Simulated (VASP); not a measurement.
Set up this calculation in VASP 6.6.1, as the native input.

```yaml
Task: single point
Functional: PBE
Potentials_or_basis: VASP PAW PBE potentials, release 64 (Ge_d)
Cutoff: 520 eV
k_mesh: 12 × 12 × 1
Occupations: gaussian, width 0.1 eV
Spin: no spin polarisation
Dipole_correction: yes
Further_INCAR_settings: ALGO = Normal; EDIFF = 1e-07; NBANDS = 21
```

The structure of Ge lies in POSCAR:

```
Ge
1.0
    3.9860000000      0.0000000000      0.0000000000
   -1.9930000000      3.4519772595      0.0000000000
    0.0000000000      0.0000000000     28.0000000000
Ge
2
Direct
    0.3333333333      0.6666666667      0.5155714286
    0.6666666667      0.3333333333      0.4844285714
```

One way to write it, as run:

INCAR

```
  PREC = Accurate
  ENCUT = 520
  EDIFF = 1E-7
  ISMEAR = 0
  SIGMA = 0.1
  LREAL = False
  LASPH = True
  NELM = 60
  ALGO = Normal
  ISIF = 2
  LWAVE = False
  LCHARG = False
  LDIPOL = True
  IDIPOL = 3
  DIPOL = 0.5 0.5 0.500
  GGA = PE
  NBANDS = 21
```

KPOINTS

```
regular mesh
0
Gamma
  12 12 1
```

Potentials or basis: VASP PAW PBE potentials, release 64 (Ge_d).

Command:

```console
$ cat potpaw_PBE.64/Ge_d/POTCAR > POTCAR
$ mpirun -np 1 vasp_std > vasp.out
```

It gave:

```
Largest force          : 0.700 eV/Å
Band gap on the k mesh : zero (bands 14 and 15 overlap by 0.22 eV)
```

Wall time 3.8 min on 1 thread of Intel(R) Xeon(R) Platinum 8375C CPU @ 2.90GHz (Ice Lake), on a shared host, peak memory 0.49 GiB.
